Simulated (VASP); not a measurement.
Here is a VASP 6.6.1 calculation.

INCAR

```
  PREC = Accurate
  ENCUT = 600
  EDIFF = 1E-6
  ISMEAR = -1
  SIGMA = 0.01
  LREAL = Auto
  LASPH = T
  NELM = 120
  ALGO = Normal
  ISIF = 2
  LWAVE = F
  LCHARG = T
  GGA = PE
  LELF = T
  LVHAR = T
  NBANDS = 141
  GGA_COMPAT = F
```

File KPOINTS:

```
Automatic mesh
0
Gamma
  1 1 1
  0.25 0.25 0.25
```

File POSCAR:

```
BN
1.0
    0.0000000000      5.4361655766      5.4361655766
    5.4361655766      0.0000000000      5.4361655766
    5.4361655766      5.4361655766      0.0000000000
B N
27 27
Direct
    0.0000000000      0.0000000000      0.0000000000
    0.0000000000      0.0000000000      0.3333333333
    0.0000000000      0.0000000000      0.6666666667
    0.0000000000      0.3333333333      0.0000000000
    0.0000000000      0.3333333333      0.3333333333
    0.0000000000      0.3333333333      0.6666666667
    0.0000000000      0.6666666667      0.0000000000
    0.0000000000      0.6666666667      0.3333333333
    0.0000000000      0.6666666667      0.6666666667
    0.3333333333      0.0000000000      0.0000000000
    0.3333333333      0.0000000000      0.3333333333
    0.3333333333      0.0000000000      0.6666666667
    0.3333333333      0.3333333333      0.0000000000
    0.3333333333      0.3333333333      0.3333333333
    0.3333333333      0.3333333333      0.6666666667
    0.3333333333      0.6666666667      0.0000000000
    0.3333333333      0.6666666667      0.3333333333
    0.3333333333      0.6666666667      0.6666666667
    0.6666666667      0.0000000000      0.0000000000
    0.6666666667      0.0000000000      0.3333333333
    0.6666666667      0.0000000000      0.6666666667
    0.6666666667      0.3333333333      0.0000000000
    0.6666666667      0.3333333333      0.3333333333
    0.6666666667      0.3333333333      0.6666666667
    0.6666666667      0.6666666667      0.0000000000
    0.6666666667      0.6666666667      0.3333333333
    0.6666666667      0.6666666667      0.6666666667
    0.0833333333      0.0833333333      0.0833333333
    0.0833333333      0.0833333333      0.4166666667
    0.0833333333      0.0833333333      0.7500000000
    0.0833333333      0.4166666667      0.0833333333
    0.0833333333      0.4166666667      0.4166666667
    0.0833333333      0.4166666667      0.7500000000
    0.0833333333      0.7500000000      0.0833333333
    0.0833333333      0.7500000000      0.4166666667
    0.0833333333      0.7500000000      0.7500000000
    0.4166666667      0.0833333333      0.0833333333
    0.4166666667      0.0833333333      0.4166666667
    0.4166666667      0.0833333333      0.7500000000
    0.4166666667      0.4166666667      0.0833333333
    0.4166666667      0.4166666667      0.4166666667
    0.4166666667      0.4166666667      0.7500000000
    0.4166666667      0.7500000000      0.0833333333
    0.4166666667      0.7500000000      0.4166666667
    0.4166666667      0.7500000000      0.7500000000
    0.7500000000      0.0833333333      0.0833333333
    0.7500000000      0.0833333333      0.4166666667
    0.7500000000      0.0833333333      0.7500000000
    0.7500000000      0.4166666667      0.0833333333
    0.7500000000      0.4166666667      0.4166666667
    0.7500000000      0.4166666667      0.7500000000
    0.7500000000      0.7500000000      0.0833333333
    0.7500000000      0.7500000000      0.4166666667
    0.7500000000      0.7500000000      0.7500000000
```

Potentials or basis: VASP PAW PBE potentials, release 64 (B, N).

The run is started by

```console
$ cat potpaw_PBE.64/B/POTCAR potpaw_PBE.64/N/POTCAR > POTCAR
$ mpirun -np 1 vasp_std > vasp.out
```

(1) What does it give for the band gap on the k mesh?

(2) Predict the pressure.

## Answers

(1) 5.77 eV.

(2) 1.8 GPa.

Caveat: the k points lie up to 1.00 Å⁻¹ apart; a shifted mesh leaves out Γ, where band edges can lie.

Timing: the PBE single point behind this (54 atoms in its input) took 3 min on one MPI rank of Intel Xeon 8481C. The host was shared with other jobs, which can slow a run.
